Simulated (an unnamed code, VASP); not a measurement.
**BAs in VASP and in the unnamed code**

INCAR

```
PREC     = Accurate       # precision mode
ENCUT    = 500            # plane-wave cutoff, eV
EDIFF    = 1E-6           # SCF threshold, eV
ISMEAR   = 0              # smearing method
SIGMA    = 0.01           # smearing width, eV
LREAL    = F              # projectors in reciprocal space
LASPH    = T              # aspherical terms in the spheres
NELM     = 120            # most SCF steps
ALGO     = Normal         # electronic algorithm
ISIF     = 2              # what is computed and relaxed
LWAVE    = F              # write WAVECAR
LCHARG   = T              # write CHGCAR
GGA      = CA             # functional
LELF     = T              # ELF
LVHAR    = T            
NBANDS   = 11             # bands
GGA_COMPAT= F
```

KPOINTS

```
regular mesh
0
Gamma
  8 8 8
```

The input POSCAR:

```
BAs
1.0
    0.0000000000      2.3659881175      2.3659881175
    2.3659881175      0.0000000000      2.3659881175
    2.3659881175      2.3659881175      0.0000000000
B As
1 1
Direct
    0.0000000000      0.0000000000      0.0000000000
    0.2500000000      0.2500000000      0.2500000000
```

Input for the unnamed code:

```yaml
crystal:
  lattice:
    - [0.0, 2.3659881175, 2.3659881175]
    - [2.3659881175, 0.0, 2.3659881175]
    - [2.3659881175, 2.3659881175, 0.0]
  atoms:
    - { symbol: B, position: [0.0, 0.0, 0.0] }
    - { symbol: As, position: [0.25, 0.25, 0.25] }
basis:
  ecutwfc: 420
kpoints:
  mp_grid: { grid: [8, 8, 8] }
  band_path:
    path:
      - [0.0, 0.0, 0.0]
      - [0.0, 0.0, 0.0]
      - [0.0, 0.0, 0.0]
      - [0.0, 0.0, 0.0]
      - [0.0, 0.0, 0.0]
      - [0.0, 0.0, 0.0]
      - [0.0, 0.0, 0.0]
      - [0.0, 0.0, 0.0]
      - [0.0, 0.0, 0.0]
      - [0.0, 0.0, 0.0]
      - [0.0, 0.0, 0.0]
      - [0.0, 0.0, 0.0]
      - [0.0, 0.0, 0.0]
      - [0.0, 0.0, 0.0]
      - [0.0, 0.0, 0.0]
      - [0.0, 0.0, 0.0]
      - [0.0, 0.0, 0.0]
      - [0.0, 0.0, 0.0]
      - [0.0, 0.0, 0.0]
      - [0.0, 0.0, 0.0]
      - [0.0, 0.0, 0.0]
      - [0.0, 0.0, 0.0]
      - [0.0, 0.0, 0.0]
      - [0.0, 0.0, 0.0]
      - [0.0, 0.0, 0.0]
      - [0.0, 0.0, 0.0]
      - [0.3, 0.3, 0.0]
      - [0.3166666667, 0.3166666667, 0.0]
      - [0.3333333333, 0.3333333333, 0.0]
      - [0.35, 0.35, 0.0]
      - [0.3666666667, 0.3666666667, 0.0]
      - [0.3833333333, 0.3833333333, 0.0]
      - [0.4, 0.4, 0.0]
      - [0.4166666667, 0.4166666667, 0.0]
      - [0.4333333333, 0.4333333333, 0.0]
      - [0.45, 0.45, 0.0]
      - [0.4666666667, 0.4666666667, 0.0]
      - [0.4833333333, 0.4833333333, 0.0]
      - [0.5, 0.5, 0.0]
      - [0.5, 0.5, 0.5]
      - [0.5, 0.5, 0.5]
      - [0.5, 0.5, 0.5]
      - [0.5, 0.5, 0.5]
      - [0.5, 0.5, 0.5]
      - [0.5, 0.5, 0.5]
      - [0.5, 0.5, 0.5]
      - [0.5, 0.5, 0.5]
      - [0.5, 0.5, 0.5]
      - [0.5, 0.5, 0.5]
      - [0.5, 0.5, 0.5]
      - [0.5, 0.5, 0.5]
      - [0.5, 0.5, 0.5]
    npoints: 1
hamiltonian:
  xc: lda
  pseudopotentials: { kind: paw, paw: { folder: soft_1 } }
scf:
  occupations: { method: fixed }
  n_extra_bands: 5
output:
  eigenvalues: true
```

Alike in both runs: task single point; functional LDA; k mesh 8 × 8 × 8; no spin polarisation.

```csv
,VASP,unnamed code
version,VASP 6.6.1,unnamed code
potentials or method,"VASP PAW LDA potentials, release 64 (B, As), cutoff 500 eV","scalar-relativistic, plane waves, PAW"
occupations,"gaussian, width 0.01 eV",fixed
valence electrons in the cell,8,18
```

```tsv
	VASP	unnamed code	unnamed code less VASP
gap on the k mesh at the Fermi level (eV)	1.11	1.12	+0.009
least direct gap on the mesh (eV)	3.29	3.29	+0.003
```

LDA's correlation is that of Perdew and Zunger in VASP and of Perdew and Wang (1992) in the unnamed code. VASP's potentials hold 8 valence electrons a cell and the unnamed code's 18, so a difference there can come from the potentials and not from the codes.

How long it took:

|  | VASP | unnamed code |
| --- | --- | --- |
| wall time | not given | 0.94 s |
| run on | 1 core | 4 threads |
| processor | Intel Xeon Platinum 8559C (Emerald Rapids) | Intel Xeon Platinum 8259CL (Skylake/Cascade Lake) |
| launch command | `mpirun -np 1 vasp_std > vasp.out` | `dft run input.yaml --threads 4 --pin off --max-ram 10240MiB --backend cpu --events-out ev --progress --plain --runs-dir out` |

Each time is that of a single run on a shared host, so it is rough. A time includes anything else that the run computed. The unnamed code was a development build. These times show the scale of the cost.
